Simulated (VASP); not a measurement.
Write the native input for VASP 6.6.1 that does the following.

| Quantity | Value |
| --- | --- |
| Task | single point |
| Functional | PBE |
| Potentials or basis | VASP PAW PBE potentials, release 64 (Mg, Se) |
| Cutoff | 600 eV |
| k mesh | 6 × 6 × 6 |
| Occupations | gaussian, width 0.02 eV |
| Spin | no spin polarisation |
| Dipole correction | no |
| Further INCAR settings | ALGO = Normal; EDIFF = 1e-06; NBANDS = 16 |

The structure of MgSe lies in POSCAR:

```
MgSe
1.0
    4.6015981123      0.0000000000      0.0000000000
    0.0000000000      4.6015981123      0.0000000000
    0.0000000000      0.0000000000      5.0090984550
Mg Se
2 2
Direct
    0.0000000000      0.0000000000      0.0000000000
    0.5000000000      0.5000000000      0.0000000000
    0.5000000000      0.0000000000      0.7472467898
    0.0000000000      0.5000000000      0.2527532102
```

This cell differs from its parent crystal: atoms taken out.

One way to write it, as run:

INCAR

```
  PREC = Accurate
  ENCUT = 600
  EDIFF = 1E-6
  ISMEAR = 0
  SIGMA = 0.02
  LREAL = F
  LASPH = T
  NELM = 120
  ALGO = Normal
  ISIF = 2
  LWAVE = F
  LCHARG = F
  GGA = PE
  NBANDS = 16
  GGA_COMPAT = F
```

KPOINTS

```
Automatic mesh
0
Gamma
  6 6 6
```

Potentials or basis: VASP PAW PBE potentials, release 64 (Mg, Se).

Run with:

```console
$ cat potpaw_PBE.64/Mg/POTCAR potpaw_PBE.64/Se/POTCAR > POTCAR
$ mpirun -np 1 vasp_std > vasp.out
```

Results of the run:

* Pressure: -0.1 GPa
* Band gap on the k mesh: 2.23 eV

Caveat: the cell differs from its parent crystal (atoms taken out).

Wall time 110 s on 1 thread of Intel Xeon 8259CL, with other jobs on the host, peak memory 0.28 GiB.
